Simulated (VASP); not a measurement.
# AlN in VASP: further runs

AlN is run at these levels: LDA; tasks: single point.

Everything below comes from runs of VASP 6.6.1. Logs are shortened: lines on timing, memory, paths and dates and some standing lists are left out, and cuts for length are marked.

## (1) The cell of the first run

The cell holds a slab with vacuum, 2 atoms: a = 2.947 Å, b = 2.947 Å, c = 28.000 Å, α = 90.00°, β = 90.00°, γ = 120.00°.

## (2) Single point, LDA

Input file INCAR:

```
PREC     = Accurate       # precision mode
ENCUT    = 520            # plane-wave cutoff, eV
EDIFF    = 1E-6           # SCF threshold, eV
ISMEAR   = 0              # smearing method
SIGMA    = 0.02           # smearing width, eV
LREAL    = False          # projectors in reciprocal space
LASPH    = True           # aspherical terms in the spheres
NELM     = 120            # most SCF steps
ALGO     = Normal         # electronic algorithm
ISIF     = 2              # what is computed and relaxed
LWAVE    = False          # write WAVECAR
LCHARG   = False          # write CHGCAR
LDIPOL   = True         
IDIPOL   = 3            
DIPOL    = 0.5 0.5 0.500
GGA      = CA             # functional
NBANDS   = 11             # bands
GGA_COMPAT= False        
NELMDL   = -8
```

Input file KPOINTS:

```
Automatic mesh
0
Gamma
  9 9 1
```

Input file POSCAR:

```
AlN
1.0
    2.9470000000      0.0000000000      0.0000000000
   -1.4735000000      2.5521768649      0.0000000000
    0.0000000000      0.0000000000     28.0000000000
Al N
1 1
Direct
    0.3333333333      0.6666666667      0.5000000000
    0.6666666667      0.3333333333      0.5000000000
```

Potentials or basis: VASP PAW LDA potentials, release 64 (Al, N).

On the command line:

```bash
cat potpaw_LDA.64/Al/POTCAR potpaw_LDA.64/N/POTCAR > POTCAR
mpirun -np 1 vasp_std > vasp.out
```

OUTCAR:

```text
PREC = Accurate
   ENCUT = 520
   EDIFF = 1E-6
   ISMEAR = 0
   LREAL = False
   LASPH = True
   NELM = 120
   ISIF = 2
   GGA = CA
   NELMDL = -8

 ion  position               nearest neighbor table
   1  0.333  0.667  0.500-   2 1.70   2 1.70   2 1.70
   2  0.667  0.333  0.500-   1 1.70   1 1.70   1 1.70

  LATTYP: Found a hexagonal cell.
 ALAT       =     2.9470000000
 C/A-ratio  =     9.5011876485

  Lattice vectors:

 A1 = (   2.9470000000,   0.0000000000,   0.0000000000)
 A2 = (  -1.4735000000,   2.5521768649,   0.0000000000)
 A3 = (   0.0000000000,   0.0000000000,  28.0000000000)

Analysis of symmetry for initial positions (statically):
=====================================================================
 Subroutine PRICEL returns:
 Original cell was already a primitive cell.

 Routine SETGRP: Setting up the symmetry group for a
 hexagonal supercell.

 Subroutine GETGRP returns: Found 12 space group operations
 (whereof 12 operations were pure point group operations)
 out of a pool of 24 trial point group operations.

The static configuration has the point symmetry D_3h.

Analysis of symmetry for dynamics (positions and initial velocities):
=====================================================================
 Subroutine PRICEL returns:
 Original cell was already a primitive cell.

 Routine SETGRP: Setting up the symmetry group for a
 hexagonal supercell.

 Subroutine GETGRP returns: Found 12 space group operations
 (whereof 12 operations were pure point group operations)
 out of a pool of 24 trial point group operations.

The dynamic configuration has the point symmetry D_3h.

 Subroutine INISYM returns: Found 12 space group operations
 (whereof 12 operations are pure point group operations),
 and found     1 'primitive' translations

----------------------------------------------------------------------------------------

                                     Primitive cell

  volume of cell :     210.5954

  direct lattice vectors                    reciprocal lattice vectors
     2.947000000  0.000000000  0.000000000     0.339328130  0.195911187  0.000000000
    -1.473500000  2.552176865  0.000000000     0.000000000  0.391822375  0.000000000
     0.000000000  0.000000000 28.000000000     0.000000000  0.000000000  0.035714286

  length of vectors
     2.947000000  2.947000000 28.000000000     0.391822375  0.391822375  0.035714286

  position of ions in fractional coordinates (direct lattice)
     0.333333333  0.666666667  0.500000000
     0.666666667  0.333333333  0.500000000

  ion indices of the primitive-cell ions
   primitive index   ion index
                 1           1
                 2           2

----------------------------------------------------------------------------------------

 KPOINTS: Automatic mesh

Automatic generation of k-mesh.
 Grid dimensions read from file:
 generate k-points for:    9    9    1

 Generating k-lattice:

  Cartesian coordinates                     Fractional coordinates (reciprocal lattice)
     0.037703126  0.021767910  0.000000000     0.111111111  0.000000000  0.000000000
     0.000000000  0.043535819  0.000000000     0.000000000  0.111111111  0.000000000
     0.000000000  0.000000000  0.035714286     0.000000000  0.000000000  1.000000000

  Length of vectors
     0.043535819  0.043535819  0.035714286

  Shift w.r.t. Gamma in fractional coordinates (k-lattice)
     0.000000000  0.000000000  0.000000000

 Subroutine IBZKPT returns following result:
 ===========================================

 Found     12 irreducible k-points:

 Following reciprocal coordinates:
            Coordinates               Weight
  0.000000  0.000000  0.000000      1.000000
  0.111111 -0.000000  0.000000      6.000000
  0.222222 -0.000000  0.000000      6.000000
  0.333333 -0.000000  0.000000      6.000000
  0.444444 -0.000000  0.000000      6.000000
  0.111111  0.111111  0.000000      6.000000
  0.222222  0.111111  0.000000     12.000000
  0.333333  0.111111  0.000000     12.000000
  0.444444  0.111111  0.000000      6.000000
  0.222222  0.222222  0.000000      6.000000
  0.333333  0.222222  0.000000     12.000000
  0.333333  0.333333  0.000000      2.000000
   k-points           NKPTS =     12   k-points in BZ     NKDIM =     12   number of bands    NBANDS=     11
   number of dos      NEDOS =    301   number of ions     NIONS =      2
   total plane-waves  NPLWV = 120960
   dimension x,y,z NGX =    24 NGY =   24 NGZ =  210
   dimension x,y,z NGXF=    48 NGYF=   48 NGZF=  420
   ions per type =               1   1
   NGX,Y,Z   is equivalent  to a cutoff of  13.54, 13.54, 12.47 a.u.
   NGXF,Y,Z  is equivalent  to a cutoff of  27.08, 27.08, 24.94 a.u.
 SYSTEM =  unknown system
   PREC   = accura    normal or accurate (medium, high low for compatibility)
   ISTART =      0    job   : 0-new  1-cont  2-samecut
   ICHARG =      2    charge: 1-file 2-atom 10-const
   ISPIN  =      1    spin polarized calculation?
   LNONCOLLINEAR =      F non collinear calculations
   LSORBIT =      F    spin-orbit coupling
   LASPH  =      T    aspherical Exc in radial PAW
   ENCUT  =  520.0 eV  38.22 Ry    6.18 a.u.   5.48  5.48 52.06*2*pi/ulx,y,z
   NELM   =    120;   NELMIN=  2; NELMDL= -8     # of ELM steps
   EDIFF  = 0.1E-05   stopping-criterion for ELM
   LREAL  =      F    real-space projection
   EDIFFG = 0.1E-04   stopping-criterion for IOM
   NSW    =      0    number of steps for IOM
   IBRION =     -1    ionic relax: 0-MD 1-quasi-New 2-CG
   NFREE  =      0    steps in history (QN), initial steepest desc. (CG)
   ISIF   =      2    stress and relaxation
   ISYM   =      2    0-nonsym 1-usesym 2-fastsym
   POTIM  = 0.5000    time-step for ionic-motion
   TEBEG  =    0.0;   TEEND  =   0.0 temperature during run
   PSTRESS=    0.0 pullay stress
   NELECT =       8.0000    total number of electrons
   NUPDOWN=      -1.0000    fix difference up-down
   EMIN   =  10.00;   EMAX   =-10.00  energy-range for DOS
   EFERMI =   0.00;   METHOD = LEGACY
   ISMEAR =     0;   SIGMA  =   0.02  broadening in eV -4-tet -1-fermi 0-gaus
   EFERMI_NEDOS =   21; number of points for ismear=-14 and -15
   IALGO  =     38    algorithm
   IMIX   =      4    mixing-type and parameters
     AMIX     =   0.40;   BMIX     =  1.00
     AMIX_MAG =   1.60;   BMIX_MAG =  1.00
  volume/ion in A,a.u.               =     105.30       710.58
  Fermi-wavevector in a.u.,A,eV,Ry     =   0.550328  1.039970  4.120677  0.302861
  Thomas-Fermi vector in A             =   1.581848
   LORBIT       =      0    0 simple, 1 ext, 2 COOP (PROOUT), +10 PAW based schemes
   GGA     = CA    functional components
   LHFCALC =     F    Hartree Fock is set to
   AEXX    =    0.0000 exact exchange contribution
   IVDW    =     0    specifies the selected vdW correction
   LEPSILON=     F    determine dielectric tensor
   LRPA    =     F    only Hartree local field effects (RPA)
 non-spin polarized calculation
 Gauss-broadening in eV      SIGMA  =   0.02
  energy-cutoff  :      520.00
  volume of cell :      210.60
 maximum number of plane-waves:      5781
 NGX is ok and might be reduce to    24
   NGX = 11   NGY = 11   NGZ =105

 dipolmoment           0.000000      0.000000      0.000000 electrons x Angstroem

 number of electron       8.0000002 magnetization

 dipolmoment           0.000000      0.000000     -0.000000 electrons x Angstroem

 Free energy of the ion-electron system (eV)
  ---------------------------------------------------
  ext. energy  EPLUGINS =         0.00000000
  ---------------------------------------------------
  free energy    TOTEN  =       -14.81430080 eV

  energy without entropy =      -14.81430080  energy(sigma->0) =      -14.81430080

 E-fermi :  -4.4780     XC(G=0):  -1.5985

 val. band max:       -4.5757249909   @ k =   0.3333   0.3333   0.0000
 cond. band min:      -1.2439971751   @ k =   0.0000   0.0000   0.0000
 fundamental gap:      3.3317278159
 Fermi energy:        -4.4780095299

 k-point     1 :       0.0000    0.0000    0.0000
  band No.  band energies     occupation
      1     -18.5307      2.00000
      2      -7.2349      2.00000
      3      -5.0604      2.00000
      4      -5.0604      2.00000
      5      -1.2440      0.00000
      6       0.6300      0.00000
      7       1.0890      0.00000
      8       1.4393      0.00000
      9       1.5278      0.00000
     10       2.3580      0.00000
     11       2.4460      0.00000

 k-point     2 :       0.1111   -0.0000    0.0000
  band No.  band energies     occupation
      1     -18.3650      2.00000
      2      -7.0413      2.00000
      3      -5.7127      2.00000
      4      -5.1570      2.00000
      5      -0.8515      0.00000
      6       0.8575      0.00000
      7       1.3764      0.00000
      8       1.7092      0.00000
      9       1.8272      0.00000
     10       2.6047      0.00000
     11       2.7561      0.00000

 k-point     3 :       0.2222   -0.0000    0.0000
  band No.  band energies     occupation
      1     -17.9045      2.00000
      2      -7.1125      2.00000
      3      -6.4912      2.00000
      4      -5.3878      2.00000
      5       0.0736      0.00000
      6       1.4331      0.00000
      7       2.2330      0.00000
      8       2.5043      0.00000
      9       2.6903      0.00000
     10       3.2954      0.00000
     11       3.6206      0.00000

 k-point     4 :       0.3333   -0.0000    0.0000
  band No.  band energies     occupation
      1     -17.2806      2.00000
      2      -8.5538      2.00000
      3      -5.7091      2.00000
      4      -5.6297      2.00000
      5       1.3114      0.00000
      6       1.7228      0.00000
      7       3.6443      0.00000
      8       3.7643      0.00000
      9       4.0009      0.00000
     10       4.3413      0.00000
     11       4.6232      0.00000

 k-point     5 :       0.4444   -0.0000    0.0000
  band No.  band energies     occupation
      1     -16.7816      2.00000
      2      -9.5053      2.00000
      3      -5.7776      2.00000
      4      -5.0355      2.00000
      5       1.2575      0.00000
      6       2.4046      0.00000
      7       4.3499      0.00000
      8       5.3626      0.00000
      9       5.6455      0.00000
     10       6.0087      0.00000
     11       6.0100      0.00000

 k-point     6 :       0.1111    0.1111    0.0000
  band No.  band energies     occupation
      1     -18.0513      2.00000
      2      -6.6688      2.00000
      3      -6.6461      2.00000
      4      -5.4091      2.00000
      5      -0.2003      0.00000
      6       1.2662      0.00000
      7       1.9485      0.00000
      8       2.2426      0.00000
      9       2.4098      0.00000
     10       3.0763      0.00000
     11       3.3491      0.00000

 k-point     7 :       0.2222    0.1111    0.0000
  band No.  band energies     occupation
      1     -17.5032      2.00000
      2      -7.9122      2.00000
      3      -5.9948      2.00000
      4      -5.8297      2.00000
      5       0.9091      0.00000
      6       1.7649      0.00000
      7       3.0874      0.00000
      8       3.2782      0.00000
      9       3.5388      0.00000
     10       3.9398      0.00000
     11       4.4542      0.00000

 k-point     8 :       0.3333    0.1111    0.0000
  band No.  band energies     occupation
      1     -16.9206      2.00000
      2      -9.0262      2.00000
      3      -6.1725      2.00000
      4      -5.2322      2.00000
      5       1.6235      0.00000
      6       2.2685      0.00000
      7       4.5793      0.00000
      8       4.7510      0.00000
      9       4.8328      0.00000
     10       5.2971      0.00000
     11       5.3193      0.00000

 k-point     9 :       0.4444    0.1111    0.0000
  band No.  band energies     occupation
      1     -16.6507      2.00000
      2      -9.4893      2.00000
      3      -6.3003      2.00000
      4      -4.8540      2.00000
      5       1.3151      0.00000
      6       3.0636      0.00000
      7       4.5987      0.00000
      8       5.6941      0.00000
      9       6.4713      0.00000
     10       7.0651      0.00000
     11       7.0737      0.00000

 k-point    10 :       0.2222    0.2222    0.0000
  band No.  band energies     occupation
      1     -16.9802      2.00000
      2      -8.5950      2.00000
      3      -6.6608      2.00000
      4      -5.3161      2.00000
      5       1.8738      0.00000
      6       2.2198      0.00000
      7       4.5089      0.00000
      8       4.5611      0.00000
      9       4.9364      0.00000
     10       5.1193      0.00000
     11       5.3496      0.00000

 k-point    11 :       0.3333    0.2222    0.0000
  band No.  band energies     occupation
      1     -16.5847      2.00000
      2      -8.9967      2.00000
      3      -7.2857      2.00000
      4      -4.7695      2.00000
      5       1.7949      0.00000
      6       3.6758      0.00000
      7       4.9862      0.00000
      8       5.0875      0.00000
      9       6.4763      0.00000
     10       6.5021      0.00000
     11       6.7694      0.00000

 k-point    12 :       0.3333    0.3333    0.0000
  band No.  band energies     occupation
      1     -16.4475      2.00000
      2      -8.4525      2.00000
      3      -8.2794      2.00000
      4      -4.5757      2.00000
      5       2.1439      0.00000
      6       4.0472      0.00000
      7       4.5162      0.00000
      8       5.4354      0.00000
      9       7.0459      0.00000
     10       8.0098      0.00000
     11       8.5327      0.00000

------------------------ aborting loop because EDIFF is reached ----------------------------------------

 vacuum level on the upper side and lower side of the slab       (xc-potential included)        -0.009        -0.009

  FORCE on cell =-STRESS in cart. coord.  units (eV):
  Direction    XX          YY          ZZ          XY          YZ          ZX
  --------------------------------------------------------------------------------------
  -------------------------------------------------------------------------------------
  Total        6.4386923      6.4386923     -0.0134813      0.0000000     -0.0000000      0.0000000
  in kB       48.9845722     48.9845722     -0.1025639      0.0000000     -0.0000000      0.0000000
  external PRESSURE =      32.6221935 kB  Pullay stress =       0.0000000 kB

 VOLUME and BASIS-vectors are now :
 -----------------------------------------------------------------------------
  energy-cutoff  :      520.00
  volume of cell :      210.60
      direct lattice vectors                 reciprocal lattice vectors
     2.947000000  0.000000000  0.000000000     0.339328130  0.195911187  0.000000000
    -1.473500000  2.552176865  0.000000000     0.000000000  0.391822375  0.000000000
     0.000000000  0.000000000 28.000000000     0.000000000  0.000000000  0.035714286

 POSITION                                       TOTAL-FORCE (eV/Angst)
 -----------------------------------------------------------------------------------
     -0.00000      1.70145     14.00000         0.000000      0.000000      0.000000
      1.47350      0.85073     14.00000        -0.000000      0.000000      0.000000
 -----------------------------------------------------------------------------------
    total drift:                               -0.000001      0.000000      0.000000

  FREE ENERGIE OF THE ION-ELECTRON SYSTEM (eV)
  ---------------------------------------------------
  free  energy   TOTEN  =       -14.8143008030 eV

  energy  without entropy=      -14.8143008030  energy(sigma->0) =      -14.81430080

 vacuum level on the upper side and lower side of the slab         1.078         1.078
```

It took 75 s on 1 thread of Intel Xeon 8481C, shared host; peak memory 0.26 GiB.

Results:

| Property | Result |
| --- | --- |
| Free energy | -14.8143 eV |
| Band gap on the k mesh | 3.33 eV (least direct gap 3.82 eV) |

## (3) Single point, LDA

This run uses another cell than the first one.

Input file INCAR:

```
SYSTEM = AlN
PREC = Accurate ; ENCUT = 520
EDIFF = 1E-6 ; ISMEAR = 0
SIGMA = 0.02 ; LREAL = .FALSE.
LASPH = .TRUE. ; NELM = 120
ALGO = Normal ; ISIF = 2
LWAVE = .FALSE. ; LCHARG = .TRUE.
LDIPOL = .TRUE. ; IDIPOL = 3
DIPOL = 0.5 0.5 0.500 ; LELF = .TRUE.
LVHAR = .TRUE. ; LVACPOTAV = .TRUE.
NBANDS = 11 ; GGA_COMPAT = .FALSE.
NELMDL = -8
```

Input file KPOINTS:

```
Automatic mesh
0
G
  9 9 1
  0 0 0
```

Input file POSCAR:

```
AlN
1.0
    3.1950000000      0.0000000000      0.0000000000
   -1.5975000000      2.7669511651      0.0000000000
    0.0000000000      0.0000000000     28.0000000000
Al N
1 1
Direct
    0.3333333333      0.6666666667      0.5000000000
    0.6666666667      0.3333333333      0.5000000000
```

Potentials or basis: VASP PAW LDA potentials, release 64 (Al, N).

On the command line:

```bash
cat potpaw_LDA.64/Al/POTCAR potpaw_LDA.64/N/POTCAR > POTCAR
mpirun -np 1 vasp_std > vasp.out
```

It took 65 s on 1 thread of Intel Xeon 8481C, shared host; peak memory 0.26 GiB.

It converged, with:

```yaml
Free_energy: -15.0087 eV
Band_gap_on_the_k_mesh: 2.69 eV (least direct gap 3.49 eV)
Ionisation_potential_of_the_upper_face: 5.61 eV
```

Levels at points of the mesh, in eV from the valence-band top:
```
           k point  band 1  band 2  band 3  band 4  band 5  band 6  band 7  band 8  band 9
(0.00, 0.00, 0.00)  -13.33   -2.17   -0.80   -0.80    2.69    5.05    5.57    5.86    5.93
```

## (4) Single point, LDA

This run uses another cell than the first one.

Input file INCAR:

```
SYSTEM = AlN
PREC     = Accurate       ! precision mode
ENCUT    = 520            ! plane-wave cutoff, eV
EDIFF    = 1E-6           ! SCF threshold, eV
ISMEAR   = 0              ! smearing method
SIGMA    = 0.02           ! smearing width, eV
LREAL    = .FALSE.        ! projectors in reciprocal space
LASPH    = .TRUE.         ! aspherical terms in the spheres
NELM     = 120            ! most SCF steps
ALGO     = Normal         ! electronic algorithm
ISIF     = 2              ! what is computed and relaxed
LWAVE    = .FALSE.        ! write WAVECAR
LCHARG   = .FALSE.        ! write CHGCAR
LDIPOL   = .TRUE.       
IDIPOL   = 3            
DIPOL    = 0.5 0.5 0.500
GGA      = CA             ! functional
NBANDS   = 11             ! bands
GGA_COMPAT= .FALSE.      
NELMDL   = -8
```

Input file KPOINTS:

```
regular mesh
0
G
  9 9 1
  0 0 0
```

Input file POSCAR:

```
AlN
1.0
    3.0960000000      0.0000000000      0.0000000000
   -1.5480000000      2.6812146501      0.0000000000
    0.0000000000      0.0000000000     28.0000000000
Al N
1 1
Direct
    0.3333333333      0.6666666667      0.5000000000
    0.6666666667      0.3333333333      0.5000000000
```

On the command line:

```bash
cat potpaw_LDA.64/Al/POTCAR potpaw_LDA.64/N/POTCAR > POTCAR
mpirun -np 1 vasp_std > vasp.out
```

Wall time 44 s (1 thread of Intel Xeon 8481C, shared host); peak memory 0.26 GiB.

Results (log left out):

```
Free energy            : -15.1174 eV
Band gap on the k mesh : 3.00 eV (least direct gap 3.69 eV)
```

Levels at points of the mesh, in eV from the valence-band top:
```csv
k point,band 1,band 2,band 3,band 4,band 5,band 6,band 7,band 8,band 9
"(0.00, 0.00, 0.00)",-13.57,-2.35,-0.69,-0.69,3.00,5.12,5.62,5.97,5.98
```

## (5) The runs side by side

| cell | gap on the mesh (eV) |
| --- | --- |
| a = 2.947, b = 2.947, c = 28.000 Å, angles 90.0, 90.0, 120.0°, 2 atoms | 3.33 |
| a = 3.195, b = 3.195, c = 28.000 Å, angles 90.0, 90.0, 120.0°, 2 atoms | 2.69 |
| a = 3.096, b = 3.096, c = 28.000 Å, angles 90.0, 90.0, 120.0°, 2 atoms | 3.00 |

Alike in all rows: task single point; level LDA; potentials or basis VASP PAW LDA potentials, release 64 (Al, N); no spin polarisation; k mesh 9 × 9 × 1; cutoff (eV) 520; smearing gaussian 0.02 eV.

Total energies depend on the potentials used, so only differences within one code and one set of settings carry meaning.
